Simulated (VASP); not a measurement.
# KTaO3 (I4mm) in VASP: notebook

KTaO3 is run at these levels: PBE; tasks: single point.

All numbers are computed with VASP 6.6.1; they aren't measurements. Logs are shortened: lines on timing, memory, paths and dates and some standing lists are left out, and cuts for length are marked.

## (1) The cell of the first run

Symmetry: I4mm, No. 107, tetragonal system. The conventional cell has a = 3.793 Å, b = 3.793 Å, c = 12.435 Å, α = 90.00°, β = 90.00°, γ = 90.00°. K (site symmetry 4mm) has 12 O at 2.81 to 3.71 Å and 5 Ta at 3.54 to 3.79 Å and 4 K at 3.79 Å within 3.8 Å. Within 2.4 Å of Ta (site symmetry 4mm) lie 5 O at 1.83 to 1.97 Å. Within 2.7 Å of O (site symmetry 2mm) lie 2 Ta at 1.97 Å and 4 O at 2.68 Å. Within 2.4 Å of O (site symmetry 4mm) lie 1 Ta at 1.83 Å.

The cell was generated, and may not be a known phase.

## (2) Single point, PBE

The input, INCAR:

```
SYSTEM = KTaO3
PREC = Accurate
ENCUT = 520
EDIFF = 1E-7
ISMEAR = 0
SIGMA = 0.02
LREAL = .FALSE.
LASPH = .TRUE.
NELM = 80
ALGO = Normal
ISIF = 2
LWAVE = .FALSE.
LCHARG = .FALSE.
GGA = PE
NBANDS = 27
```

The input, KPOINTS:

```
Automatic mesh
0
G
  10 10 10
  0 0 0
```

The input, POSCAR:

```
KTaO3
1.0
   -1.8964331244      1.8964331244      6.2176493757
    1.8964331244     -1.8964331244      6.2176493757
    1.8964331244      1.8964331244     -6.2176493757
K Ta O
1 1 3
Direct
    0.6074739939      0.6074739939      0.0000000000
    0.8920286814      0.8920286814      0.0000000000
    0.3506033780      0.8506033780      0.5000000000
    0.8506033780      0.3506033780      0.5000000000
    0.0389600086      0.0389600086      0.0000000000
```

Potentials or basis: VASP PAW PBE potentials, release 64 (K_sv, Ta_pv, O).

Launch:

```sh
> cat potpaw_PBE.64/K_sv/POTCAR potpaw_PBE.64/Ta_pv/POTCAR potpaw_PBE.64/O/POTCAR > POTCAR
> mpirun -np 1 vasp_std > vasp.out
```

OUTCAR:

```text
SYSTEM = KTaO3
   PREC = Accurate
   ENCUT = 520
   EDIFF = 1E-7
   ISMEAR = 0
   LREAL = .FALSE.
   LASPH = .TRUE.
   NELM = 80
   ISIF = 2
   GGA = PE

 ion  position               nearest neighbor table
   1  0.607  0.607  0.000-   5 2.81   5 2.81   5 2.81   5 2.81   2 3.54
   2  0.892  0.892  0.000-   5 1.83   4 1.97   3 1.97   4 1.97   3 1.97   1 3.54
   3  0.351  0.851  0.500-   2 1.97   2 1.97
   4  0.851  0.351  0.500-   2 1.97   2 1.97
   5  0.039  0.039  0.000-   2 1.83   1 2.81   1 2.81   1 2.81   1 2.81

  LATTYP: Found a body centered tetragonal cell.
 ALAT       =     3.7928662488
 C/A-ratio  =     3.2786019690

  Lattice vectors:

 A1 = (  -1.8964331244,   1.8964331244,   6.2176493757)
 A2 = (   1.8964331244,  -1.8964331244,   6.2176493757)
 A3 = (   1.8964331244,   1.8964331244,  -6.2176493757)

Analysis of symmetry for initial positions (statically):
=====================================================================
 Subroutine PRICEL returns:
 Original cell was already a primitive cell.

 Routine SETGRP: Setting up the symmetry group for a
 body centered tetragonal supercell.

 Subroutine GETGRP returns: Found  8 space group operations
 (whereof  8 operations were pure point group operations)
 out of a pool of 16 trial point group operations.

The static configuration has the point symmetry C_4v.

Analysis of symmetry for dynamics (positions and initial velocities):
=====================================================================
 Subroutine PRICEL returns:
 Original cell was already a primitive cell.

 Routine SETGRP: Setting up the symmetry group for a
 body centered tetragonal supercell.

 Subroutine GETGRP returns: Found  8 space group operations
 (whereof  8 operations were pure point group operations)
 out of a pool of 16 trial point group operations.

The dynamic configuration has the point symmetry C_4v.

 Subroutine INISYM returns: Found  8 space group operations
 (whereof  8 operations are pure point group operations),
 and found     1 'primitive' translations

----------------------------------------------------------------------------------------

                                     Primitive cell

  volume of cell :      89.4461

  direct lattice vectors                    reciprocal lattice vectors
    -1.896433124  1.896433124  6.217649376     0.000000000  0.263652851  0.080416243
     1.896433124 -1.896433124  6.217649376     0.263652851  0.000000000  0.080416243
     1.896433124  1.896433124 -6.217649376     0.263652851  0.263652851  0.000000000

  length of vectors
     6.771416466  6.771416466  6.771416466     0.275643969  0.275643969  0.372861438

  position of ions in fractional coordinates (direct lattice)
     0.607473994  0.607473994  0.000000000
     0.892028681  0.892028681  0.000000000
     0.350603378  0.850603378  0.500000000
     0.850603378  0.350603378  0.500000000
     0.038960009  0.038960009  0.000000000

  ion indices of the primitive-cell ions
   primitive index   ion index
                 1           1
                 2           2
                 3           3
                 4           4
                 5           5

----------------------------------------------------------------------------------------

 KPOINTS: Automatic mesh

Automatic generation of k-mesh.
 Grid dimensions read from file:
 generate k-points for:   10   10   10

 Generating k-lattice:

  Cartesian coordinates                     Fractional coordinates (reciprocal lattice)
     0.000000000  0.026365285  0.008041624     0.100000000  0.000000000 -0.000000000
     0.026365285  0.000000000  0.008041624     0.000000000  0.100000000 -0.000000000
     0.026365285  0.026365285  0.000000000     0.000000000  0.000000000  0.100000000

  Length of vectors
     0.027564397  0.027564397  0.037286144

  Shift w.r.t. Gamma in fractional coordinates (k-lattice)
     0.000000000  0.000000000  0.000000000

 Subroutine IBZKPT returns following result:
 ===========================================

 Found    102 irreducible k-points:

 Following reciprocal coordinates:
            Coordinates               Weight
  0.000000  0.000000  0.000000      1.000000
  0.100000  0.000000  0.000000      8.000000
  0.200000  0.000000  0.000000      8.000000
  0.300000 -0.000000  0.000000      8.000000
  0.400000 -0.000000  0.000000      8.000000
  0.500000  0.000000  0.000000      4.000000
[... 16 lines left out ...]
  0.300000  0.300000  0.000000      8.000000
  0.400000  0.300000  0.000000     16.000000
 [... further k-points ...]
   k-points           NKPTS =    102   k-points in BZ     NKDIM =    102   number of bands    NBANDS=     27
   number of dos      NEDOS =    301   number of ions     NIONS =      5
   total plane-waves  NPLWV = 125000
   dimension x,y,z NGX =    50 NGY =   50 NGZ =   50
   dimension x,y,z NGXF=   100 NGYF=  100 NGZF=  100
   ions per type =               1   1   3
   NGX,Y,Z   is equivalent  to a cutoff of  12.28, 12.28, 12.28 a.u.
   NGXF,Y,Z  is equivalent  to a cutoff of  24.55, 24.55, 24.55 a.u.
 SYSTEM =  KTaO3
   PREC   = accura    normal or accurate (medium, high low for compatibility)
   ISTART =      0    job   : 0-new  1-cont  2-samecut
   ICHARG =      2    charge: 1-file 2-atom 10-const
   ISPIN  =      1    spin polarized calculation?
   LNONCOLLINEAR =      F non collinear calculations
   LSORBIT =      F    spin-orbit coupling
   LASPH  =      T    aspherical Exc in radial PAW
   ENCUT  =  520.0 eV  38.22 Ry    6.18 a.u.  12.59 12.59 12.59*2*pi/ulx,y,z
   NELM   =     80;   NELMIN=  2; NELMDL= -5     # of ELM steps
   EDIFF  = 0.1E-06   stopping-criterion for ELM
   LREAL  =      F    real-space projection
   EDIFFG = 0.1E-05   stopping-criterion for IOM
   NSW    =      0    number of steps for IOM
   IBRION =     -1    ionic relax: 0-MD 1-quasi-New 2-CG
   NFREE  =      0    steps in history (QN), initial steepest desc. (CG)
   ISIF   =      2    stress and relaxation
   ISYM   =      2    0-nonsym 1-usesym 2-fastsym
   POTIM  = 0.5000    time-step for ionic-motion
   TEBEG  =    0.0;   TEEND  =   0.0 temperature during run
   PSTRESS=    0.0 pullay stress
   NELECT =      38.0000    total number of electrons
   NUPDOWN=      -1.0000    fix difference up-down
   EMIN   =  10.00;   EMAX   =-10.00  energy-range for DOS
   EFERMI =   0.00;   METHOD = LEGACY
   ISMEAR =     0;   SIGMA  =   0.02  broadening in eV -4-tet -1-fermi 0-gaus
   EFERMI_NEDOS =   21; number of points for ismear=-14 and -15
   IALGO  =     38    algorithm
   IMIX   =      4    mixing-type and parameters
     AMIX     =   0.40;   BMIX     =  1.00
     AMIX_MAG =   1.60;   BMIX_MAG =  1.00
  volume/ion in A,a.u.               =      17.89       120.72
  Fermi-wavevector in a.u.,A,eV,Ry     =   1.230691  2.325668 20.607380  1.514600
  Thomas-Fermi vector in A             =   2.365529
   LORBIT       =      0    0 simple, 1 ext, 2 COOP (PROOUT), +10 PAW based schemes
   GGA     = PE    functional components
   LHFCALC =     F    Hartree Fock is set to
   AEXX    =    0.0000 exact exchange contribution
   IVDW    =     0    specifies the selected vdW correction
   LEPSILON=     F    determine dielectric tensor
   LRPA    =     F    only Hartree local field effects (RPA)
 non-spin polarized calculation
 Gauss-broadening in eV      SIGMA  =   0.02
  energy-cutoff  :      520.00
  volume of cell :       89.45
 maximum number of plane-waves:      2428
   NGX = 25   NGY = 25   NGZ = 25

 number of electron      37.9999998 magnetization

 Free energy of the ion-electron system (eV)
  ---------------------------------------------------
  ext. energy  EPLUGINS =         0.00000000
  ---------------------------------------------------
  free energy    TOTEN  =       -40.37138091 eV

  energy without entropy =      -40.37138091  energy(sigma->0) =      -40.37138091

 E-fermi :   1.0191     XC(G=0):  -8.8232

 val. band max:        0.8211063279   @ k =   0.5000   0.5000   0.0000
 cond. band min:       3.0203562204   @ k =   0.0000   0.0000   0.0000
 fundamental gap:      2.1992498924
 Fermi energy:         1.0191323363

 k-point     1 :       0.0000    0.0000    0.0000
  band No.  band energies     occupation
      1     -33.9854      2.00000
      2     -33.6842      2.00000
      3     -33.6842      2.00000
      4     -28.8661      2.00000
      5     -17.2063      2.00000
      6     -16.4950      2.00000
[... 19 lines left out ...]
     26       7.7100      0.00000
     27       8.3991      0.00000

 k-point     2 :       0.1000    0.0000    0.0000
  band No.  band energies     occupation
      1     -33.9847      2.00000
      2     -33.6974      2.00000
      3     -33.6837      2.00000
      4     -28.8639      2.00000
      5     -17.1506      2.00000
      6     -16.4571      2.00000
[... 19 lines left out ...]
     26       7.7523      0.00000
     27       8.5096      0.00000

 k-point     3 :       0.2000    0.0000    0.0000
  band No.  band energies     occupation
      1     -33.9829      2.00000
      2     -33.7317      2.00000
      3     -33.6824      2.00000
      4     -28.8581      2.00000
      5     -17.0286      2.00000
      6     -16.3394      2.00000
[... 19 lines left out ...]
     26       7.7630      0.00000
     27       8.3990      0.00000

 k-point     4 :       0.3000   -0.0000    0.0000
  band No.  band energies     occupation
      1     -33.9806      2.00000
      2     -33.7738      2.00000
      3     -33.6808      2.00000
      4     -28.8510      2.00000
      5     -16.9265      2.00000
      6     -16.2801      2.00000
[... 19 lines left out ...]
     26       7.6011      0.00000
     27       8.5951      0.00000
[... 516 lines left out ...]
      4     -28.8506      2.00000
      5     -16.7793      2.00000
      6     -16.2328      2.00000
[... 19 lines left out ...]
     26       7.9082      0.00000
     27       8.3603      0.00000

 k-point    23 :       0.3000    0.3000    0.0000
  band No.  band energies     occupation
      1     -33.9758      2.00000
      2     -33.7700      2.00000
      3     -33.7700      2.00000
      4     -28.8370      2.00000
      5     -16.4308      2.00000
      6     -16.1098      2.00000
[... 19 lines left out ...]
     26       8.0519      0.00000
     27       8.9178      0.00000

 k-point    24 :       0.4000    0.3000    0.0000
  band No.  band energies     occupation
      1     -33.9736      2.00000
      2     -33.8038      2.00000
      3     -33.7686      2.00000
      4     -28.8317      2.00000
      5     -16.3535      2.00000
      6     -16.0572      2.00000
[... 19 lines left out ...]
     26       8.1644      0.00000
     27       8.9736      0.00000

 [... further k-points ...]

------------------------ aborting loop because EDIFF is reached ----------------------------------------

  FORCE on cell =-STRESS in cart. coord.  units (eV):
  Direction    XX          YY          ZZ          XY          YZ          ZX
  --------------------------------------------------------------------------------------
  -------------------------------------------------------------------------------------
  Total        0.2940098      0.2940098      0.4219975      0.0000000     -0.0000000      0.0000000
  in kB        5.2663673      5.2663673      7.5589099      0.0000000     -0.0000000      0.0000000
  external PRESSURE =       6.0305481 kB  Pullay stress =       0.0000000 kB

 VOLUME and BASIS-vectors are now :
 -----------------------------------------------------------------------------
  energy-cutoff  :      520.00
  volume of cell :       89.45
      direct lattice vectors                 reciprocal lattice vectors
    -1.896433124  1.896433124  6.217649376     0.000000000  0.263652851  0.080416243
     1.896433124 -1.896433124  6.217649376     0.263652851  0.000000000  0.080416243
     1.896433124  1.896433124 -6.217649376     0.263652851  0.263652851  0.000000000

 POSITION                                       TOTAL-FORCE (eV/Angst)
 -----------------------------------------------------------------------------------
      0.00000      0.00000      7.55412        -0.000000     -0.000000      0.010973
      0.00000      0.00000     11.09264        -0.000000     -0.000000     -0.183303
      1.89643      0.00000      4.35986        -0.000000     -0.000000     -0.025651
      0.00000      1.89643      4.35986        -0.000000     -0.000000     -0.025651
      0.00000      0.00000      0.48448         0.000000      0.000000      0.223633
 -----------------------------------------------------------------------------------
    total drift:                               -0.000001     -0.000001     -0.000271

  FREE ENERGIE OF THE ION-ELECTRON SYSTEM (eV)
  ---------------------------------------------------
  free  energy   TOTEN  =       -40.3713809065 eV

  energy  without entropy=      -40.3713809065  energy(sigma->0) =      -40.37138091
```

Wall time 6.3 min (1 thread of Intel Xeon Platinum 8488C (Sapphire Rapids), shared host); peak memory 0.51 GiB.

Results:

| Property | Result |
| --- | --- |
| Free energy | -40.3714 eV |
| Pressure | 0.6 GPa |
| Largest force | 0.224 eV/Å |
| Band gap on the k mesh | 2.20 eV (least direct gap 3.26 eV) |

Forces on the atoms (eV/Å):
```
K    0.000  0.000  0.011
Ta   0.000  0.000 -0.183
O    0.000  0.000 -0.026
O    0.000  0.000 -0.026
O    0.000  0.000  0.224
```

Caveat: spin-orbit coupling is left out, which moves the levels of the heavy elements. A k mesh can miss the band edges.

## (3) Single point, PBE, collinear spin

This run uses another cell than the first one, of 17.83 Å³/atom.

The input, INCAR:

```
PREC = Accurate ; ENCUT = 520
EDIFF = 1E-6 ; ISMEAR = 0
SIGMA = 0.1 ; LREAL = F
LASPH = T ; NELM = 150
ALGO = Normal ; ISIF = 2
LWAVE = F ; LCHARG = F
ISPIN = 2 ; MAGMOM = 0 1 0 0 0
LORBIT = 11 ; LMAXMIX = 4
GGA = PE ; NBANDS = 31
```

The input, KPOINTS:

```
Automatic mesh
0
Gamma
  6 6 6
```

The input, POSCAR:

```
KTaO3
1.0
   -1.8960829049      1.8960829049      6.1983771712
    1.8960829049     -1.8960829049      6.1983771712
    1.8960829049      1.8960829049     -6.1983771712
K Ta O
1 1 3
Direct
    0.6080302146      0.6080302146      0.0000000000
    0.8919106916      0.8919106916      0.0000000000
    0.3502265738      0.8502265738      0.5000000000
    0.8502265738      0.3502265738      0.5000000000
    0.0392753862      0.0392753862      0.0000000000
```

Potentials or basis: VASP PAW PBE potentials, release 64 (K_sv, Ta_pv, O).

Launch:

```sh
> cat potpaw_PBE.64/K_sv/POTCAR potpaw_PBE.64/Ta_pv/POTCAR potpaw_PBE.64/O/POTCAR > POTCAR
> mpirun -np 1 vasp_std > vasp.out
```

OUTCAR:

```text
PREC = Accurate
   ENCUT = 520
   EDIFF = 1E-6
   ISMEAR = 0
   LREAL = F
   LASPH = T
   NELM = 150
   ISIF = 2
   ISPIN = 2
   LORBIT = 11
   GGA = PE

 ion  position               nearest neighbor table
   1  0.608  0.608  0.000-   5 2.81   5 2.81   5 2.81   5 2.81   2 3.52
   2  0.892  0.892  0.000-   5 1.83   4 1.97   3 1.97   4 1.97   3 1.97   1 3.52
   3  0.350  0.850  0.500-   2 1.97   2 1.97
   4  0.850  0.350  0.500-   2 1.97   2 1.97
   5  0.039  0.039  0.000-   2 1.83   1 2.81   1 2.81   1 2.81   1 2.81

  LATTYP: Found a body centered tetragonal cell.
 ALAT       =     3.7921658098
 C/A-ratio  =     3.2690433288

  Lattice vectors:

 A1 = (  -1.8960829049,   1.8960829049,   6.1983771712)
 A2 = (   1.8960829049,  -1.8960829049,   6.1983771712)
 A3 = (   1.8960829049,   1.8960829049,  -6.1983771712)

Analysis of symmetry for initial positions (statically):
=====================================================================
 Subroutine PRICEL returns:
 Original cell was already a primitive cell.

 Routine SETGRP: Setting up the symmetry group for a
[... 1842 lines left out ...]
  -------------------------------------------------------------------------------------
  Total        0.2918167      0.2918167      0.4699144      0.0000000      0.0000000      0.0000000
  in kB        5.2452721      5.2452721      8.4464987      0.0000000      0.0000000      0.0000000
  external PRESSURE =       6.3123476 kB  Pullay stress =       0.0000000 kB

 VOLUME and BASIS-vectors are now :
 -----------------------------------------------------------------------------
  energy-cutoff  :      520.00
  volume of cell :       89.14
      direct lattice vectors                 reciprocal lattice vectors
    -1.896082905  1.896082905  6.198377171     0.000000000  0.263701549  0.080666275
     1.896082905 -1.896082905  6.198377171     0.263701549  0.000000000  0.080666275
     1.896082905  1.896082905 -6.198377171     0.263701549  0.263701549  0.000000000

 POSITION                                       TOTAL-FORCE (eV/Angst)
 -----------------------------------------------------------------------------------
      0.00000      0.00000      7.53760        -0.000000     -0.000000      0.008835
      0.00000      0.00000     11.05680         0.000000      0.000000     -0.179005
      1.89608      0.00000      4.34167        -0.000000     -0.000000     -0.023097
      0.00000      1.89608      4.34167        -0.000000     -0.000000     -0.023097
      0.00000      0.00000      0.48689         0.000000      0.000000      0.216365
 -----------------------------------------------------------------------------------
    total drift:                               -0.000000     -0.000000     -0.000323

  FREE ENERGIE OF THE ION-ELECTRON SYSTEM (eV)
  ---------------------------------------------------
  free  energy   TOTEN  =       -40.3709335976 eV

  energy  without entropy=      -40.3709335976  energy(sigma->0) =      -40.37093360

 total charge

# of ion       s       p       d       tot
------------------------------------------
    1        1.955   5.581   0.024   7.560
    2        0.370   6.330   2.267   8.967
    3        1.565   3.505   0.000   5.070
    4        1.565   3.505   0.000   5.070
    5        1.573   3.449   0.000   5.022
--------------------------------------------------
tot          7.027  22.370   2.292  31.688

 magnetization (x)

# of ion       s       p       d       tot
------------------------------------------
    1       -0.000   0.000   0.000   0.000
    2       -0.000  -0.000  -0.000  -0.000
    3        0.000   0.000   0.000   0.000
    4        0.000   0.000   0.000   0.000
    5        0.000   0.000   0.000   0.000
--------------------------------------------------
tot          0.000   0.000  -0.000   0.000
```

Wall time 4.6 min (1 thread of Intel Xeon Platinum 8488C (Sapphire Rapids), shared host); peak memory 0.5 GiB.

What came out:

```yaml
Free_energy: -40.3709 eV
Pressure: 0.6 GPa
Largest_force: 0.216 eV/Å
Band_gap_on_the_k_mesh: 2.20 eV (least direct gap 3.26 eV)
Net_moment: 0.00 μB per cell
Valence_electrons_inside_the_program's_atomic_spheres: K 7.56; Ta 8.97; O 5.07, 5.02 (each value once)
```

Forces on the atoms (eV/Å):
```
K    0.000  0.000  0.009
Ta   0.000  0.000 -0.179
O    0.000  0.000 -0.023
O    0.000  0.000 -0.023
O    0.000  0.000  0.216
```

Levels at points of the mesh, in eV from the valence-band top:
Spin up:
```
           k point  band 15  band 16  band 17  band 18  band 19  band 20  band 21  band 22  band 23  band 24
(0.00, 0.00, 0.00)    -2.39    -2.39    -2.36    -1.06    -1.06     2.20     2.88     5.13     5.13     6.04
(0.50, 0.00, 0.00)    -2.99    -2.73    -2.24    -2.23    -1.81     4.23     4.41     4.60     5.16     5.85
(0.50, 0.50, 0.00)    -3.89    -3.56    -1.84    -1.83     0.00     3.82     4.51     4.61     5.02     6.86
(0.50, 0.50, 0.50)    -2.39    -2.39    -2.34    -1.06    -1.06     2.20     4.67     4.86     5.08     5.08
```
Spin down:
```tsv
k point	band 17	band 18	band 19	band 20	band 21	band 22
(0.00, 0.00, 0.00)	-2.36	-1.06	-1.06	2.20	2.88	5.13
(0.50, 0.00, 0.00)	-2.24	-2.23	-1.81	4.23	4.41	4.60
(0.50, 0.50, 0.00)	-1.84	-1.83	0.00	3.82	4.51	4.61
(0.50, 0.50, 0.50)	-2.34	-1.06	-1.06	2.20	4.67	4.86
```

Caveat: spin-orbit coupling is left out, which moves the levels of the heavy elements.
